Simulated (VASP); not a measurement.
# ZnN3 (I4/mmm) in VASP: single point with PBE

Aim: the single point of ZnN3 with PBE.

All numbers are computed with VASP 6.6.1; they aren't measurements. Logs are shortened: lines on timing, memory, paths and dates and some standing lists are left out, and cuts for length are marked.

## 1. The cell of the first run

Symmetry: I4/mmm, No. 139, tetragonal system. The conventional cell has a = 3.787 Å, b = 3.787 Å, c = 7.056 Å, α = 90.00°, β = 90.00°, γ = 90.00°. Within 3.6 Å of Zn (site symmetry 4/mmm) lie 14 N at 2.59 to 3.53 Å. Within 3.6 Å of N (site symmetry -4m2) lie 4 Zn at 2.59 Å and 10 N at 2.59 to 3.53 Å. Within 3.6 Å of N (site symmetry 4/mmm) lie 8 N at 2.59 Å and 6 Zn at 2.68 to 3.53 Å.

## 2. Single point, PBE (Bi replaced by N, lengths x 0.755, strained)

INCAR reads:

```
ALGO = Normal
EDIFF = 1E-6
ENCUT = 520
GGA = PE
ISIF = 2
ISMEAR = 0
LASPH = T
LCHARG = F
LREAL = F
LWAVE = F
NBANDS = 22
NELM = 100
PREC = Accurate
SIGMA = 0.1
```

KPOINTS reads:

```
k-points
0
Gamma
  6 6 6
```

POSCAR reads:

```
ZnN3
1.0
   -1.8934015264      1.8934015264      3.5280817890
    1.8934015264     -1.8934015264      3.5280817890
    1.8934015264      1.8934015264     -3.5280817890
Zn N
1 3
Direct
    0.0000000000      0.0000000000      0.0000000000
    0.7500000000      0.2500000000      0.5000000000
    0.2500000000      0.7500000000      0.5000000000
    0.5000000000      0.5000000000      0.0000000000
```

Potentials or basis: VASP PAW PBE potentials, release 64 (Zn, N).

The run is started by

```bash
> cat potpaw_PBE.64/Zn/POTCAR potpaw_PBE.64/N/POTCAR > POTCAR
> mpirun -np 1 vasp_std > vasp.out
```

OUTCAR:

```text
EDIFF = 1E-6
   ENCUT = 520
   GGA = PE
   ISIF = 2
   ISMEAR = 0
   LASPH = T
   LREAL = F
   NELM = 100
   PREC = Accurate

 ion  position               nearest neighbor table
   1  0.000  0.000  0.000-
   2  0.750  0.250  0.500-
   3  0.250  0.750  0.500-
   4  0.500  0.500  0.000-

  LATTYP: Found a body centered tetragonal cell.
 ALAT       =     3.7868030528
 C/A-ratio  =     1.8633563667

  Lattice vectors:

 A1 = (  -1.8934015264,   1.8934015264,   3.5280817890)
 A2 = (   1.8934015264,  -1.8934015264,   3.5280817890)
 A3 = (   1.8934015264,   1.8934015264,  -3.5280817890)

Analysis of symmetry for initial positions (statically):
=====================================================================
 Subroutine PRICEL returns:
 Original cell was already a primitive cell.

 Routine SETGRP: Setting up the symmetry group for a
 body centered tetragonal supercell.

 Subroutine GETGRP returns: Found 16 space group operations
 (whereof 16 operations were pure point group operations)
 out of a pool of 16 trial point group operations.

The static configuration has the point symmetry D_4h.

Analysis of symmetry for dynamics (positions and initial velocities):
=====================================================================
 Subroutine PRICEL returns:
 Original cell was already a primitive cell.

 Routine SETGRP: Setting up the symmetry group for a
 body centered tetragonal supercell.

 Subroutine GETGRP returns: Found 16 space group operations
 (whereof 16 operations were pure point group operations)
 out of a pool of 16 trial point group operations.

The dynamic configuration has the point symmetry D_4h.

 Subroutine INISYM returns: Found 16 space group operations
 (whereof 16 operations are pure point group operations),
 and found     1 'primitive' translations

----------------------------------------------------------------------------------------

                                     Primitive cell

  volume of cell :      50.5923

  direct lattice vectors                    reciprocal lattice vectors
    -1.893401526  1.893401526  3.528081789     0.000000000  0.264074996  0.141720071
[... 80 lines left out ...]
 SYSTEM =  unknown system
   PREC   = accura    normal or accurate (medium, high low for compatibility)
   ISTART =      0    job   : 0-new  1-cont  2-samecut
   ICHARG =      2    charge: 1-file 2-atom 10-const
   ISPIN  =      1    spin polarized calculation?
   LNONCOLLINEAR =      F non collinear calculations
   LSORBIT =      F    spin-orbit coupling
   LASPH  =      T    aspherical Exc in radial PAW
   ENCUT  =  520.0 eV  38.22 Ry    6.18 a.u.   8.24  8.24  8.24*2*pi/ulx,y,z
   NELM   =    100;   NELMIN=  2; NELMDL= -5     # of ELM steps
   EDIFF  = 0.1E-05   stopping-criterion for ELM
   LREAL  =      F    real-space projection
   EDIFFG = 0.1E-04   stopping-criterion for IOM
   NSW    =      0    number of steps for IOM
   IBRION =     -1    ionic relax: 0-MD 1-quasi-New 2-CG
   NFREE  =      0    steps in history (QN), initial steepest desc. (CG)
   ISIF   =      2    stress and relaxation
   ISYM   =      2    0-nonsym 1-usesym 2-fastsym
   POTIM  = 0.5000    time-step for ionic-motion
   TEBEG  =    0.0;   TEEND  =   0.0 temperature during run
   PSTRESS=    0.0 pullay stress
   NELECT =      27.0000    total number of electrons
   NUPDOWN=      -1.0000    fix difference up-down
   EMIN   =  10.00;   EMAX   =-10.00  energy-range for DOS
   EFERMI =   0.00;   METHOD = LEGACY
   ISMEAR =     0;   SIGMA  =   0.10  broadening in eV -4-tet -1-fermi 0-gaus
   EFERMI_NEDOS =   21; number of points for ismear=-14 and -15
   IALGO  =     38    algorithm
   IMIX   =      4    mixing-type and parameters
     AMIX     =   0.40;   BMIX     =  1.00
     AMIX_MAG =   1.60;   BMIX_MAG =  1.00
  volume/ion in A,a.u.               =      12.65        85.35
  Fermi-wavevector in a.u.,A,eV,Ry     =   1.327908  2.509383 23.991700  1.763340
  Thomas-Fermi vector in A             =   2.457185
   LORBIT       =      0    0 simple, 1 ext, 2 COOP (PROOUT), +10 PAW based schemes
   GGA     = PE    functional components
   LHFCALC =     F    Hartree Fock is set to
   AEXX    =    0.0000 exact exchange contribution
   IVDW    =     0    specifies the selected vdW correction
   LEPSILON=     F    determine dielectric tensor
   LRPA    =     F    only Hartree local field effects (RPA)
 non-spin polarized calculation
 Gauss-broadening in eV      SIGMA  =   0.10
  energy-cutoff  :      520.00
  volume of cell :       50.59
 maximum number of plane-waves:      1374
 NGX is ok and might be reduce to    36

 number of electron      27.0000001 magnetization

 Free energy of the ion-electron system (eV)
  ---------------------------------------------------
  ext. energy  EPLUGINS =         0.00000000
  ---------------------------------------------------
  free energy    TOTEN  =       -13.40165708 eV

  energy without entropy =      -13.39265290  energy(sigma->0) =      -13.39715499

 E-fermi :   1.0748     XC(G=0): -10.6249

 val. band max:        1.0016987996   @ k =   0.3333   0.1667   0.1667
 cond. band min:       1.0772701442   @ k =  -0.3333  -0.3333   0.3333
 fundamental gap:      0.0755713446
 Fermi energy:         1.0747839438

 k-point     1 :       0.0000    0.0000    0.0000
  band No.  band energies     occupation
      1     -13.9351      2.00000
      2     -10.1921      2.00000
      3     -10.1074      2.00000
      4      -4.9959      2.00000
      5      -4.9480      2.00000
      6      -4.9480      2.00000
[... 589 lines left out ...]
     21      11.0734      0.00000
     22      14.8948      0.00000

 [... further k-points ...]
[... 5 lines left out ...]
  --------------------------------------------------------------------------------------
  -------------------------------------------------------------------------------------
  Total       -8.2926241     -8.2926241     -8.5270342      0.0000000      0.0000000      0.0000000
  in kB     -262.6143678   -262.6143678   -270.0377664      0.0000000      0.0000000      0.0000000
  external PRESSURE =    -265.0888340 kB  Pullay stress =       0.0000000 kB

 VOLUME and BASIS-vectors are now :
 -----------------------------------------------------------------------------
  energy-cutoff  :      520.00
  volume of cell :       50.59
      direct lattice vectors                 reciprocal lattice vectors
    -1.893401526  1.893401526  3.528081789     0.000000000  0.264074996  0.141720071
     1.893401526 -1.893401526  3.528081789     0.264074996  0.000000000  0.141720071
     1.893401526  1.893401526 -3.528081789     0.264074996  0.264074996  0.000000000

 POSITION                                       TOTAL-FORCE (eV/Angst)
 -----------------------------------------------------------------------------------
      0.00000      0.00000      0.00000        -0.000000      0.000000     -0.000000
      0.00000      1.89340      1.76404        -0.000000     -0.000000     -0.000000
      1.89340      0.00000      1.76404         0.000000     -0.000000      0.000000
      0.00000      0.00000      3.52808        -0.000000      0.000000     -0.000000
 -----------------------------------------------------------------------------------
    total drift:                               -0.000000      0.000000      0.000000

  FREE ENERGIE OF THE ION-ELECTRON SYSTEM (eV)
  ---------------------------------------------------
  free  energy   TOTEN  =       -13.4016570844 eV

  energy  without entropy=      -13.3926528952  energy(sigma->0) =      -13.39715499
```

OSZICAR:

```text
N       E                     dE             d eps       ncg     rms          rms(c)
DAV:   1     0.185179282070E+03    0.18518E+03   -0.12953E+04  1320   0.141E+03
DAV:   2     0.381124981959E+01   -0.18137E+03   -0.17167E+03  1506   0.334E+02
DAV:   3    -0.137058909146E+02   -0.17517E+02   -0.16895E+02  1560   0.987E+01
DAV:   4    -0.140256301221E+02   -0.31974E+00   -0.31920E+00  1440   0.144E+01
DAV:   5    -0.140278301396E+02   -0.22000E-02   -0.21998E-02  1602   0.120E+00    0.435E+00
DAV:   6    -0.140083381933E+02    0.19492E-01   -0.54139E+00  1742   0.348E+01    0.756E+00
DAV:   7    -0.135075474194E+02    0.50079E+00   -0.56443E+00  1826   0.681E+00    0.367E+00
DAV:   8    -0.134181696811E+02    0.89378E-01   -0.36137E-01  1598   0.452E+00    0.123E+00
DAV:   9    -0.134017186495E+02    0.16451E-01   -0.34076E-02  1572   0.172E+00    0.257E-01
DAV:  10    -0.134015280300E+02    0.19062E-03   -0.36491E-03  1730   0.564E-01    0.988E-02
DAV:  11    -0.134016510287E+02   -0.12300E-03   -0.31809E-04  1822   0.237E-01    0.311E-02
DAV:  12    -0.134016571608E+02   -0.61321E-05   -0.90448E-05  1690   0.119E-01    0.633E-03
DAV:  13    -0.134016570844E+02    0.76390E-07   -0.22422E-06  1294   0.123E-02
   1 F= -.13401657E+02 E0= -.13397155E+02  d E =-.900419E-02
```

Wall time 22 s (1 thread of Intel Xeon 6975P-C (Granite Rapids), shared host); peak memory 0.2 GiB.

Results:

- Free energy: -13.4017 eV
- Pressure: -26.5 GPa
- Band gap on the k mesh: zero (an odd number of electrons rules out a gap without spin polarisation)

Stress tensor (GPa, compression positive):
```
-26.26   0.00   0.00
  0.00 -26.26   0.00
  0.00   0.00 -27.00
```

Levels at points of the mesh, in eV from the Fermi level:
```tsv
k point	band 10	band 11	band 12	band 13	band 14	band 15	band 16	band 17
(0.00, 0.00, 0.00)	-1.76	-1.76	-1.49	-1.49	-0.59	0.69	0.86	0.86
(0.50, 0.00, 0.00)	-2.32	-1.78	-1.65	-1.03	-0.77	0.58	0.62	1.37
(0.50, 0.50, 0.00)	-4.16	-3.80	-1.42	-0.44	0.48	1.28	1.30	1.42
(0.50, 0.50, 0.50)	-3.50	-3.43	-0.33	0.01	0.39	0.39	0.93	0.93
```

Caveat: the cell differs from its parent crystal (Bi replaced by N, lengths x 0.755, strained); the cell stands under tension; an odd number of electrons without spin polarisation forces a metal; a magnetic or distorted state may lie lower.

The gap in the log of VASP goes by the Fermi energy; the results here count the filled bands.